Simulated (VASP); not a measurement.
# TaSe2: single point with PBE+D3(BJ)

The system is TaSe2, a slab with vacuum.

```
Ta Se
1.0
     3.45555    0.00000    0.00000
    -1.72777    2.99259    0.00000
     0.00000    0.00000   19.93062
Ta Se
1 2
Cartesian
  0.0000 0.0000 5.6653
  0.0000 1.9951 7.3306
  1.7278 0.9975 4.0000
```

- Program: VASP 6.6.1
- Task: single point
- Functional: PBE
- Dispersion: D3(BJ)
- Potentials or basis: VASP PAW PBE potentials, release 64 (Ta_pv, Se)
- Cutoff: 400 eV
- k mesh: 9 × 9 × 1
- Occupations: gaussian, width 0.1 eV
- Spin: no spin polarisation

* Largest force: 0.059 eV/Å
* Band gap on the k mesh: zero (an odd number of electrons rules out a gap without spin polarisation)
* Dispersion energy per atom: -0.314 eV

Forces on the atoms (eV/Å):
```
Ta   0.000  0.000  0.000
Se   0.000  0.000  0.059
Se   0.000  0.000 -0.059
```

Levels at points of the mesh, in eV from the Fermi level:
| k point | band 9 | band 10 | band 11 | band 12 | band 13 | band 14 |
| --- | --- | --- | --- | --- | --- | --- |
| (0.00, 0.00, 0.00) | -2.47 | 0.04 | 0.04 | 0.11 | 0.27 | 0.27 |

Run time: 64 s on 1 thread of Intel Xeon 8481C (shared host), peak memory 0.27 GiB.

Caveat: spin-orbit coupling is left out, which moves the levels of the heavy elements; an odd number of electrons without spin polarisation forces a metal; a magnetic or distorted state may lie lower.
